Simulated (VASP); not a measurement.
F:

```
CELL_PARAMETERS angstrom
-1.36081 1.36081 1.36081
1.36081 -1.36081 1.36081
1.36081 1.36081 -1.36081
ATOMIC_POSITIONS crystal
F 0.00000 0.00000 0.00000
```

Base run:

- Program: VASP 6.6.1
- Functional: PBE
- Potentials or basis: VASP PAW PBE potentials, release 64 (F)
- Cutoff: 520 eV
- k mesh: 18 × 18 × 18
- Occupations: fermi-dirac, width 0.15 eV
- Spin: no spin polarisation

Its results: band gap on the k mesh zero (an odd number of electrons rules out a gap without spin polarisation); pressure 0.8 GPa.

Problem. The run is repeated on the same cell with these changes: occupations from fermi-dirac, width 0.15 eV to gaussian, width 0.2 eV. What comes out?

Solution. Band gap on the k mesh zero (an odd number of electrons rules out a gap without spin polarisation); pressure -0.3 GPa.

Caveats: an odd number of electrons without spin polarisation forces a metal; a magnetic or distorted state may lie lower.

Of two timed runs behind this (PBE single point), the shorter took 19 s of wall time and the longer 22 s, on one MPI rank of Intel Xeon 8259CL. Launch command: `mpirun -np 1 vasp_std > vasp.out`. The hosts were shared, so the times are rough.
